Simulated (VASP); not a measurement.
Input of a VASP 6.6.1 run:

INCAR

```
PREC = Accurate
ENCUT = 500
EDIFF = 1E-6
ISMEAR = -1
SIGMA = 0.02
LREAL = False
LASPH = True
NELM = 120
ALGO = Normal
ISIF = 2
LWAVE = False
LCHARG = True
GGA = PE
LELF = True
LVHAR = True
NBANDS = 19
GGA_COMPAT = False
```

File KPOINTS:

```
regular mesh
0
Gamma
  3 3 3
```

The input POSCAR:

```
TiTe2
1.0
    3.7908320878      0.0000000000      0.0000000000
   -1.8954160439      3.2829568895      0.0000000000
    0.0000000000      0.0000000000      6.5541626300
Ti Te
1 2
Direct
    0.0000000000      0.0000000000      0.0000000000
    0.3333333333      0.6666666667      0.2578174199
    0.6666666667      0.3333333333      0.7421825801
```

Potentials or basis: VASP PAW PBE potentials, release 64 (Ti_sv, Te).

Run with:

```sh
$ cat potpaw_PBE.64/Ti_sv/POTCAR potpaw_PBE.64/Te/POTCAR > POTCAR
$ mpirun -np 1 vasp_std > vasp.out
```

What does it give for the band gap on the k mesh?

Zero (bands 12 and 13 overlap by 0.49 eV).

Estimate the largest force.

0.095 eV/Å.

What does it give for the pressure?

1.0 GPa.

Forces in eV/Å, atoms in the order of the input:
```
Ti   0.000  0.000  0.000
Te   0.000  0.000  0.095
Te   0.000  0.000 -0.095
```

Caveat: the k points lie up to 0.64 Å⁻¹ apart; spin-orbit coupling is left out, which moves the levels of the heavy elements; this functional lacks dispersion, which binds layers or chains, so the pressure and a relaxed spacing across them are unreliable.

The PBE single point behind this (3 atoms in its input) took 12 s of wall time on one MPI rank of Intel Xeon 8481C. The host was shared with other jobs.
